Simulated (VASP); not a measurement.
Here is a VASP 6.6.1 calculation.

File INCAR:

```
PREC = Accurate
ENCUT = 700
EDIFF = 1E-6
ISMEAR = 0
SIGMA = 0.1
LREAL = False
LASPH = True
NELM = 200
ALGO = Normal
ISIF = 2
LWAVE = False
LCHARG = True
ISPIN = 2
MAGMOM = 0 1 1 0
LORBIT = 11
LMAXMIX = 4
GGA = PE
LELF = True
LVHAR = True
NBANDS = 40
GGA_COMPAT = False
```

The input KPOINTS:

```
Automatic mesh
0
Gamma
  6 6 4
```

The input POSCAR:

```
GaPt2F
1.0
    3.3781497800      0.0000000000      0.0000000000
   -1.6890748900      2.9255635300      0.0000000000
    0.0000000000      0.0000000000      6.1358355300
Ga Pt F
1 2 1
Direct
    0.0000000000      0.0000000000      0.0000000000
    0.0000000000      0.0000000000      0.2735285200
    0.0000000000      0.0000000000      0.7264714800
    0.0000000000      0.0000000000      0.5000000000
```

Potentials or basis: VASP PAW PBE potentials, release 64 (Ga_d, Pt_sv_GW, F).

Command:

```sh
$ cat potpaw_PBE.64/Ga_d/POTCAR potpaw_PBE.64/Pt_sv_GW/POTCAR potpaw_PBE.64/F/POTCAR > POTCAR
$ mpirun -np 1 vasp_std > vasp.out
```

(1) Predict the band gap on the k mesh.

(2) Predict the pressure.

(3) Predict the largest force.

## Answers

(1) zero (filled and empty bands overlap).

(2) 296.9 GPa.

(3) 22.697 eV/Å.

Caveat: atoms lie so close that the PAW spheres overlap strongly, which falsifies energies and pressures; the stress differs along the axes, from 2 to 887 GPa; spin-orbit coupling is left out, which moves the levels of the heavy elements; forces of over 1 eV/Å act on the atoms, so gaps and moduli don't describe the material at rest.

The PBE single point behind this (4 atoms in its input) needed 3.5 min of wall time on one MPI rank of AMD EPYC 7R13 (Zen 3). The host was shared with other jobs, which can slow a run.
